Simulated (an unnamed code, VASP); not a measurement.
# One calculation of Bi2Te3, two programs

Contents of INCAR:

```
PREC = Accurate ; ENCUT = 520
EDIFF = 1E-7 ; ISMEAR = -1
SIGMA = 0.08 ; LREAL = False
LASPH = True ; NELM = 80
ALGO = Normal ; ISIF = 2
LWAVE = False ; LCHARG = False
GGA = PS ; NBANDS = 32
```

KPOINTS

```
regular mesh
0
Gamma
  7 7 7
```

File POSCAR:

```
Bi2Te3
1.0
    2.1482328834      1.2402828335      9.9581491178
   -2.1482328834      1.2402828335      9.9581491178
    0.0000000000     -2.4805656670      9.9581491178
Bi Te
2 3
Direct
    0.4000000000      0.4000000000      0.4000000000
    0.6000000000      0.6000000000      0.6000000000
    0.0000000000      0.0000000000      0.0000000000
    0.2095000000      0.2095000000      0.2095000000
    0.7905000000      0.7905000000      0.7905000000
```

Input for the unnamed code:

```yaml
crystal:
  lattice:
    - [2.1482328834, 1.2402828335, 9.9581491178]
    - [-2.1482328834, 1.2402828335, 9.9581491178]
    - [0.0, -2.480565667, 9.9581491178]
  atoms:
    - { symbol: Bi, position: [0.4, 0.4, 0.4] }
    - { symbol: Bi, position: [0.6, 0.6, 0.6] }
    - { symbol: Te, position: [0.0, 0.0, 0.0] }
    - { symbol: Te, position: [0.2095, 0.2095, 0.2095] }
    - { symbol: Te, position: [0.7905, 0.7905, 0.7905] }
kpoints:
  mp_grid: { grid: [7, 7, 7] }
  band_path:
    path:
      - [0.0, 0.0, 0.0]
      - [0.5, 0.5, 0.5]
      - [0.822991609, 0.177008391, 0.5]
      - [0.5, -0.177008391, 0.177008391]
      - [0.5, 0.0, 0.0]
      - [0.0, 0.0, 0.0]
      - [0.3385041955, -0.3385041955, 0.0]
      - [0.6614958045, 0.0, 0.3385041955]
      - [0.5, 0.0, 0.5]
    npoints: 5
scf:
  occupations: { method: fermi_dirac, width: 0.08 }
hamiltonian:
  xc: pbesol
  pseudopotentials: { kind: all_electron, lapw: { basis_error: 0.001 } }
output:
  forces: true
  stress: true
  eigenvalues: true
```

Change from the starting cell: volume scaled by 0.94.

Alike in both runs: task single point; functional PBEsol; k mesh 7 × 7 × 7; occupations fermi-dirac, width 0.08 eV; no spin polarisation.

```csv
,VASP,unnamed code
version,VASP 6.6.1,unnamed code
potentials or method,"VASP PAW PBE potentials, release 64 (Bi_d, Te), cutoff 520 eV","all-electron LAPW, scalar-relativistic"
```

```tsv
	VASP	unnamed code	unnamed code less VASP
pressure (GPa)	3.1	3.0	-0.01
rms of the force components (eV/Å)	0.125	0.116	-0.0085
```

VASP's potentials were made for PBE, not for PBEsol. Atom by atom the forces differ by 0.009 eV/Å (rms over components). The unnamed code ran all-electron here, and VASP with PAW potentials.

Neither program's run includes spin-orbit coupling.

How long it took:

|  | unnamed code | VASP |
| --- | --- | --- |
| wall time | 42 s | not given |
| run on | 2 threads | 1 core |
| processor | Intel Xeon 6975P-C (Granite Rapids) | Intel Xeon 8259CL |
| launch command | `dft run input.yaml --threads 2 --pin off --max-ram 8192MiB --backend cpu --events-out ev --progress --plain --runs-dir out` | `mpirun -np 1 vasp_std > vasp.out` |

Each run was timed once on a host shared with other jobs, which can slow it. A run may also have computed things that aren't shown. The unnamed code was a development build. These times show the scale of the cost.
